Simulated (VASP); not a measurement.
**Se: single point with PBE**

The system is Se.

```
Se
1.0
     4.52572    0.00000    0.00000
    -2.26286    3.91938    0.00000
     0.00000    0.00000    5.04365
Se
3
Cartesian
  0.9893 0.0000 1.6812
  -0.4947 0.8568 3.3624
  1.7682 3.0626 0.0000
```

```yaml
Program: VASP 6.6.1
Task: single point
Functional: PBE
Potentials_or_basis: VASP PAW PBE potentials, release 64 (Se)
Cutoff: 520 eV
k_mesh: 6 × 6 × 6
Occupations: gaussian, width 0.02 eV
Spin: no spin polarisation
Dipole_correction: no
Further_INCAR_settings: ALGO = Normal; EDIFF = 1e-07; NBANDS = 16
```

- Pressure: 0.1 GPa
- Largest force: 0.027 eV/Å
- Band gap on the k mesh: 1.02 eV (least direct gap 1.24 eV)

Forces in eV/Å, atoms in the order of the input:
```
Se   0.027  0.000  0.000
Se  -0.013  0.023  0.000
Se  -0.013 -0.023  0.000
```

Levels at points of the mesh, in eV from the valence-band top:
| k point | band 5 | band 6 | band 7 | band 8 | band 9 | band 10 | band 11 | band 12 | band 13 | band 14 |
| --- | --- | --- | --- | --- | --- | --- | --- | --- | --- | --- |
| (0.00, 0.00, 0.00) | -3.73 | -3.42 | -1.85 | -1.85 | -0.31 | 1.93 | 1.93 | 2.30 | 5.88 | 6.65 |
| (0.50, 0.00, 0.00) | -4.39 | -3.08 | -2.59 | -1.70 | -0.86 | 2.01 | 2.43 | 3.84 | 5.66 | 7.50 |
| (0.00, 0.00, 0.50) | -3.23 | -3.23 | -1.32 | -1.32 | -0.95 | 1.35 | 1.39 | 1.39 | 6.51 | 7.51 |
| (0.50, 0.00, 0.50) | -4.14 | -3.95 | -1.57 | -1.12 | 0.00 | 1.55 | 2.64 | 2.94 | 6.34 | 7.91 |

Run time: 40 s on 1 thread of Intel(R) Xeon(R) Platinum 8488C (Sapphire Rapids), with other jobs on the host, peak memory 0.22 GiB.

A k mesh can miss the band edges. A hybrid or GW would open this gap; PBE tends to underestimate it.
